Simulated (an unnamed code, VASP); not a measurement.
# Two plane-wave programs on NaTe2

```
CELL_PARAMETERS angstrom
3.09208 -3.09208 0.00000
3.09208 3.09208 0.00000
-1.54604 0.00000 4.42587
ATOMIC_POSITIONS crystal
Na 0.00000 0.00000 0.50000
Te 0.50000 0.00000 0.00000
Te 0.00000 0.50000 0.00000
```

Alike in both runs: task relaxation of cell and atoms; functional PBE; k mesh 4 × 4 × 4; occupations gaussian, width 0.1 eV; no spin polarisation.

|  | VASP | unnamed code |
| --- | --- | --- |
| version | VASP 6.6.1 | unnamed code |
| potentials or method | VASP PAW PBE potentials, release 64 (Na_pv, Te) | scalar-relativistic, plane waves, PAW |
| plane-wave cutoff (eV) | 600 | 420 |
| valence electrons in the cell | 19 | 41 |

```csv
,VASP,unnamed code,unnamed code less VASP
"gap on the k mesh at the Fermi level, each at its own relaxed structure (eV)",none,none,-
relaxed volume (Å³/atom),33.89,33.73,-0.159
relaxed length of the cell vector where the two differ most in proportion (Å),5.036,5.003,-0.0327
```

A gap of «none» marks a metal or a gap that the smearing closes. VASP's potentials hold 19 valence electrons a cell and the unnamed code's 41, so a difference there can come from the potentials and not from the codes.

The k mesh is coarse, so the values compare programs but aren't converged. Neither program's run includes spin-orbit coupling. Noted on VASP's run: the volume moved by over 15 %.

How long it took:

|  | VASP | unnamed code |
| --- | --- | --- |
| wall time | not given | 26 s |
| run on | 1 core | 1 thread |
| processor | Intel Xeon 6975P-C (Granite Rapids) | Arm Neoverse V2 |
| launch command | `mpirun -np 1 vasp_std > vasp.out` | `dft run input.yaml --threads 1 --pin off --max-ram 2560MiB --backend cpu --events-out ev --progress --plain --runs-dir out` |

Each run was timed once on a host shared with other jobs, which can slow it. The unnamed code's time covers its whole relaxation, of 10 steps. The unnamed code was a development build.
